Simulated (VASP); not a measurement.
ScSi2:

```
CELL_PARAMETERS angstrom
3.66000 0.00000 0.00000
-1.83000 3.16965 0.00000
0.00000 0.00000 3.87000
ATOMIC_POSITIONS crystal
Sc 0.00000 0.00000 0.00000
Si 0.33333 0.66667 0.50000
Si 0.66667 0.33333 0.50000
```

* Program: VASP 6.6.1
* Task: relaxation of cell and atoms
* Functional: PBE
* Potentials or basis: VASP PAW PBE potentials, release 64 (Sc_sv, Si)
* Cutoff: 500 eV
* k mesh: 6 × 6 × 4
* Occupations: gaussian, width 0.1 eV
* Spin: no spin polarisation

At the start: pressure 24.8 GPa; volume 14.97 Å³/atom.

Problem. Where does the relaxation end?

Solution. Over 12 steps the energy falls by 271.4 meV/atom and the volume is 16.93 Å³/atom (+13.1 %); space group P6/mmm (No. 191, to 0.1 Å) before and after.

Step by step:
```csv
step,energy change (eV),largest force (eV/Å),pressure (GPa),volume (Å³)
1,0.0000,0.0000,24.83,44.90
2,-0.3633,0.0000,-11.79,61.23
3,-0.7685,0.0000,-2.19,53.03
4,-0.7689,0.0000,-1.84,52.86
5,-0.7688,0.0000,-1.50,52.69
6,-0.7974,0.0000,-0.39,51.60
7,-0.8036,0.0000,0.39,51.00
8,-0.8059,0.0000,2.33,49.78
9,-0.8068,0.0000,1.42,50.34
10,-0.8070,0.0000,1.68,50.18
11,-0.8115,0.0000,-0.82,51.13
12,-0.8141,0.0000,0.05,50.79
```

Final structure:
```cif
data_structure
_symmetry_space_group_name_H-M 'P 1'
_symmetry_Int_Tables_number 1
_cell_length_a 4.0205
_cell_length_b 4.0205
_cell_length_c 3.6283
_cell_angle_alpha 90.000
_cell_angle_beta 90.000
_cell_angle_gamma 120.000
_cell_volume 50.79
loop_
_atom_site_label
_atom_site_type_symbol
_atom_site_fract_x
_atom_site_fract_y
_atom_site_fract_z
_atom_site_occupancy
Sc1 Sc 0.00000 0.00000 0.00000 1
Si1 Si 0.33333 0.66667 0.50000 1
Si2 Si 0.66667 0.33333 0.50000 1
```

Caveat: the k points lie up to 0.43 Å⁻¹ apart in the final cell, too coarse for converged energies and pressures of a metal; an odd number of electrons without spin polarisation forces a metal; a magnetic or distorted state may lie lower.

The PBE cell relaxation behind this (3 atoms in its input) took 2 min of wall time on one MPI rank of AMD EPYC (Zen 3). The command was `mpirun -np 1 vasp_std > vasp.out`. The host was shared with other jobs.
